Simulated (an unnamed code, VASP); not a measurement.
## Two plane-wave programs on Si2Ni

INCAR

```
ALGO = Normal
EDIFF = 1E-7
ENCUT = 520
GGA = PE
ISIF = 2
ISMEAR = 0
LASPH = T
LCHARG = T
LELF = T
LREAL = F
LVHAR = T
LWAVE = F
NBANDS = 27
NELM = 60
PREC = Accurate
SIGMA = 0.15
```

File KPOINTS:

```
k-points
0
Gamma
  10 10 6
```

File POSCAR:

```
Si2Ni
1.0
    0.0000000000     -2.7234129139     -2.7234129139
    0.0000000000      2.7234129139     -2.7234129139
    5.4468258278      0.0000000000      0.0000000000
Si Ni
4 2
Direct
   -0.0015175157      0.5331497485      0.7697198806
    0.4343772399     -0.0127191174      0.2327329846
    0.0136961975      0.4519829950      0.2271396690
    0.5695219239     -0.0317213561      0.7608278761
   -0.0097774072      0.0125850940      0.0012755899
    0.4936995616      0.5467226360      0.5083039998
```

Input for the unnamed code:

```yaml
crystal:
  lattice:
    - [0.0, -2.7234129139, -2.7234129139]
    - [0.0, 2.7234129139, -2.7234129139]
    - [5.4468258278, 0.0, 0.0]
  atoms:
    - { symbol: Si, position: [-0.0015175157, 0.5331497485, 0.7697198806] }
    - { symbol: Si, position: [0.4343772399, -0.0127191174, 0.2327329846] }
    - { symbol: Si, position: [0.0136961975, 0.451982995, 0.227139669] }
    - { symbol: Si, position: [0.5695219239, -0.0317213561, 0.7608278761] }
    - { symbol: Ni, position: [-0.0097774072, 0.012585094, 0.0012755899] }
    - { symbol: Ni, position: [0.4936995616, 0.546722636, 0.5083039998] }
basis:
  ecutwfc: 420
kpoints:
  mp_grid: { grid: [10, 10, 6] }
hamiltonian:
  xc: pbe
scf:
  occupations: { method: gaussian, width: 0.15 }
output:
  forces: true
  stress: true
  eigenvalues: true
```

Change from the starting cell: all atoms moved at random, sigma 0.15 Å a component.

Alike in both runs: task single point; functional PBE; k mesh 10 × 10 × 6; occupations gaussian, width 0.15 eV; no spin polarisation.

|  | VASP | unnamed code |
| --- | --- | --- |
| version | VASP 6.6.1 | unnamed code |
| potentials or method | VASP PAW PBE potentials, release 64 (Si, Ni) | scalar-relativistic, plane waves, PAW |
| plane-wave cutoff (eV) | 520 | 420 |
| valence electrons in the cell | 36 | 52 |

```tsv
	VASP	unnamed code	unnamed code less VASP
gap on the k mesh at the Fermi level (eV)	none	none	-
pressure (GPa)	10.3	10.3	+0.06
traceless stress, the component that is largest in VASP (GPa)	-12.65	-12.64	+0.011
rms of the force components (eV/Å)	1.643	1.652	+0.0089
```

Atom by atom the forces differ by 0.012 eV/Å (rms over components). A gap of «none» marks a metal or a gap that the smearing closes. The functional is the same, so the differences come from potentials, cutoffs and numerics. VASP's potentials hold 36 valence electrons a cell and the unnamed code's 52, so a difference there can come from the potentials and not from the codes.

How long it took:

|  | unnamed code | VASP |
| --- | --- | --- |
| wall time | 36 s | not given |
| run on | 2 threads | 1 core |
| processor | Arm Neoverse V2 | Intel Xeon 6975P-C (Granite Rapids) |
| launch command | `dft run input.yaml --threads 2 --pin off --max-ram 5120MiB --backend cpu --events-out ev --progress --plain --runs-dir out` | `mpirun -np 1 vasp_std > vasp.out` |

Each time is that of a single run on a host shared with other jobs, which can slow it. A run may also have computed things that aren't shown. The unnamed code was a development build. These times show the scale of the cost.
